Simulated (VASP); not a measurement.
Input of a VASP 6.6.1 run:

Contents of INCAR:

```
PREC     = Accurate       # precision mode
ENCUT    = 520            # plane-wave cutoff, eV
EDIFF    = 1E-7           # SCF threshold, eV
ISMEAR   = -1             # smearing method
SIGMA    = 0.01           # smearing width, eV
LREAL    = Auto         
LASPH    = True           # aspherical terms in the spheres
NELM     = 60             # most SCF steps
ALGO     = Normal         # electronic algorithm
ISIF     = 2              # what is computed and relaxed
LWAVE    = False          # write WAVECAR
LCHARG   = False          # write CHGCAR
GGA      = PE             # functional
IBRION   = 2              # ionic algorithm
NSW      = 60             # ionic steps
EDIFFG   = -0.03          # ionic threshold
KPAR     = 2
```

File KPOINTS:

```
Automatic mesh
0
Gamma
  3 3 3
```

POSCAR

```
Li27H26Cl
1.0
    0.0000000000      6.0258581757      6.0258581757
    6.0258581757      0.0000000000      6.0258581757
    6.0258581757      6.0258581757      0.0000000000
Li Cl H
27 1 26
Direct
    0.0000000000      0.0000000000      0.0000000000
    0.0000000000      0.0000000000      0.3333333333
    0.0000000000      0.0000000000      0.6666666667
    0.0000000000      0.3333333333      0.0000000000
    0.0000000000      0.3333333333      0.3333333333
    0.0000000000      0.3333333333      0.6666666667
    0.0000000000      0.6666666667      0.0000000000
    0.0000000000      0.6666666667      0.3333333333
    0.0000000000      0.6666666667      0.6666666667
    0.3333333333      0.0000000000      0.0000000000
    0.3333333333      0.0000000000      0.3333333333
    0.3333333333      0.0000000000      0.6666666667
    0.3333333333      0.3333333333      0.0000000000
    0.3333333333      0.3333333333      0.3333333333
    0.3333333333      0.3333333333      0.6666666667
    0.3333333333      0.6666666667      0.0000000000
    0.3333333333      0.6666666667      0.3333333333
    0.3333333333      0.6666666667      0.6666666667
    0.6666666667      0.0000000000      0.0000000000
    0.6666666667      0.0000000000      0.3333333333
    0.6666666667      0.0000000000      0.6666666667
    0.6666666667      0.3333333333      0.0000000000
    0.6666666667      0.3333333333      0.3333333333
    0.6666666667      0.3333333333      0.6666666667
    0.6666666667      0.6666666667      0.0000000000
    0.6666666667      0.6666666667      0.3333333333
    0.6666666667      0.6666666667      0.6666666667
    0.1666666667      0.1666666667      0.1666666667
    0.1666666667      0.1666666667      0.5000000000
    0.1666666667      0.1666666667      0.8333333333
    0.1666666667      0.5000000000      0.1666666667
    0.1666666667      0.5000000000      0.5000000000
    0.1666666667      0.5000000000      0.8333333333
    0.1666666667      0.8333333333      0.1666666667
    0.1666666667      0.8333333333      0.5000000000
    0.1666666667      0.8333333333      0.8333333333
    0.5000000000      0.1666666667      0.1666666667
    0.5000000000      0.1666666667      0.5000000000
    0.5000000000      0.1666666667      0.8333333333
    0.5000000000      0.5000000000      0.1666666667
    0.5000000000      0.5000000000      0.5000000000
    0.5000000000      0.5000000000      0.8333333333
    0.5000000000      0.8333333333      0.1666666667
    0.5000000000      0.8333333333      0.5000000000
    0.5000000000      0.8333333333      0.8333333333
    0.8333333333      0.1666666667      0.1666666667
    0.8333333333      0.1666666667      0.5000000000
    0.8333333333      0.1666666667      0.8333333333
    0.8333333333      0.5000000000      0.1666666667
    0.8333333333      0.5000000000      0.5000000000
    0.8333333333      0.5000000000      0.8333333333
    0.8333333333      0.8333333333      0.1666666667
    0.8333333333      0.8333333333      0.5000000000
    0.8333333333      0.8333333333      0.8333333333
```

Potentials or basis: VASP PAW PBE potentials, release 64 (Li_sv, Cl, H).

Command:

```bash
$ cat potpaw_PBE.64/Li_sv/POTCAR potpaw_PBE.64/Cl/POTCAR potpaw_PBE.64/H/POTCAR > POTCAR
$ mpirun -np 2 vasp_std > vasp.out
```

Question: Predict the band gap on the k mesh.

Answer: 3.53 eV.

Question: Predict the energy gained by relaxing.

Answer: 20.9 meV/atom.

Forces on the atoms (eV/Å):
```
Li  -0.009 -0.009 -0.009
Li   0.000  0.000  0.030
Li   0.009  0.009 -0.009
Li   0.000  0.030  0.000
Li  -0.030  0.000  0.000
Li   0.004 -0.004  0.000
Li   0.009 -0.009  0.009
Li   0.004  0.000 -0.004
Li   0.000 -0.004 -0.004
Li   0.030  0.000  0.000
Li   0.000 -0.030  0.000
Li  -0.004  0.004  0.000
Li   0.000  0.000 -0.030
Li   0.009  0.009  0.009
Li  -0.009 -0.009  0.009
Li  -0.004  0.000  0.004
Li  -0.009  0.009 -0.009
Li   0.000  0.004  0.004
Li  -0.009  0.009  0.009
Li   0.000  0.004 -0.004
Li  -0.004  0.000 -0.004
Li   0.000 -0.004  0.004
Li   0.009 -0.009 -0.009
Li   0.004  0.000  0.004
Li  -0.004 -0.004  0.000
Li   0.004  0.004  0.000
Li   0.000  0.000  0.000
Cl   0.000  0.000  0.000
H    0.001  0.001  0.000
H   -0.001 -0.001  0.000
H    0.001  0.000  0.001
H    0.000  0.000  0.000
H    0.000 -0.001  0.001
H   -0.001  0.000 -0.001
H    0.000  0.001 -0.001
H    0.000  0.000  0.000
H    0.000  0.001  0.001
H    0.000  0.000  0.000
H   -0.001  0.000  0.001
H    0.000  0.000  0.000
H    0.000  0.000  0.000
H    0.000  0.000  0.002
H   -0.001  0.001  0.000
H    0.000  0.002  0.000
H   -0.002  0.000  0.000
H    0.000 -0.001 -0.001
H    0.001  0.000 -0.001
H    0.000  0.000  0.000
H    0.001 -0.001  0.000
H    0.002  0.000  0.000
H    0.000 -0.002  0.000
H    0.000  0.000  0.000
H    0.000  0.000 -0.002
H    0.000  0.000  0.000
```

Run time: the PBE relaxation behind this (54 atoms in its input) took 57 min (wall time) on 2 MPI ranks of AMD EPYC 7R43 (Zen 3). The host was shared with other jobs, which can slow a run.
